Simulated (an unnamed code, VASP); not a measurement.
Cs2Y in VASP and in the unnamed code

```
CELL_PARAMETERS angstrom
7.42751 0.00000 0.00000
-3.71376 6.43242 0.00000
0.00000 0.00000 3.89753
ATOMIC_POSITIONS crystal
Cs 0.33333 0.66667 0.50000
Cs 0.66667 0.33333 0.50000
Y 0.00000 0.00000 0.00000
```

Alike in both runs: task relaxation of cell and atoms; functional PBE; k mesh 6 × 6 × 12; occupations gaussian, width 0.1 eV; no spin polarisation.

```csv
,VASP,unnamed code
version,VASP 6.6.1,unnamed code
potentials or method,"VASP PAW PBE potentials, release 64 (Cs_sv, Y_sv)","scalar-relativistic, plane waves, PAW"
plane-wave cutoff (eV),600,420
valence electrons in the cell,29,29
```

VASP gave:

- gap on the k mesh at the Fermi level, each at its own relaxed structure (eV): none
- relaxed volume (Å³/atom): 64.37
- relaxed length of the cell vector where the two differ most in proportion (Å): 3.917

Q: What did the unnamed code give for the same quantities?

A: gap on the k mesh at the Fermi level, each at its own relaxed structure (eV): none; relaxed volume (Å³/atom): 64.16; relaxed length of the cell vector where the two differ most in proportion (Å): 3.909.

A gap of «none» marks a metal or a gap that the smearing closes.

Neither program's run includes spin-orbit coupling.

Time and hardware:

- unnamed code: 40 s of wall time on 1 thread of an Arm Neoverse V2, started by `dft run input.yaml --threads 1 --pin off --max-ram 2560MiB --backend cpu --events-out ev --progress --plain --runs-dir out`.

Each time is that of a single run on a shared host, so it is rough. The unnamed code's time covers its whole relaxation, of 4 steps. The unnamed code was a development build.
